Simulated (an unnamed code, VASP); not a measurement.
**One calculation of CaZnBr4, two programs**

```xyz
6
Lattice="4.6891 -4.7052 0.0000 4.6891 4.7052 0.0000 0.0000 0.0000 4.0977" Properties=species:S:1:pos:R:3 pbc="T T T"
Ca    4.6891    0.0000    2.0489
Zn    0.0000    0.0000    0.0000
Br    4.6891   -2.9757    2.0489
Br    2.6906    0.0000    0.0000
Br    6.6876    0.0000    0.0000
Br    4.6891    2.9757    2.0489
```

Change from the starting cell: species swapped into the CaPbI4 type (Cmmm, No. 65).

Alike in both runs: task relaxation of cell and atoms; functional PBE; k mesh 4 × 4 × 8; occupations gaussian, width 0.02 eV; no spin polarisation.

|  | VASP | unnamed code |
| --- | --- | --- |
| version | VASP 6.6.1 | unnamed code |
| potentials or method | VASP PAW PBE potentials, release 64 (Ca_sv, Zn, Br) | scalar-relativistic, plane waves, PAW |
| plane-wave cutoff (eV) | 500 | 420 |
| valence electrons in the cell | 50 | 50 |

|  | VASP | unnamed code | unnamed code less VASP |
| --- | --- | --- | --- |
| gap on the k mesh at the Fermi level, each at its own relaxed structure (eV) | 2.09 | 2.10 | +0.010 |
| relaxed volume (Å³/atom) | 30.17 | 30.12 | -0.056 |
| relaxed length of the cell vector where the two differ most in proportion (Å) | 4.059 | 4.055 | -0.0036 |

How long it took:

- unnamed code: 60 s of wall time on 1 thread of an AMD EPYC 7B13 (Zen 3), started by `dft run input.yaml --threads 1 --pin off --max-ram 2560MiB --backend cpu --events-out ev --progress --plain --runs-dir out`.

Each run was timed once on a host shared with other jobs, which can slow it. The unnamed code's time covers its whole relaxation, of 6 steps. The unnamed code was a development build. These times show the scale of the cost.
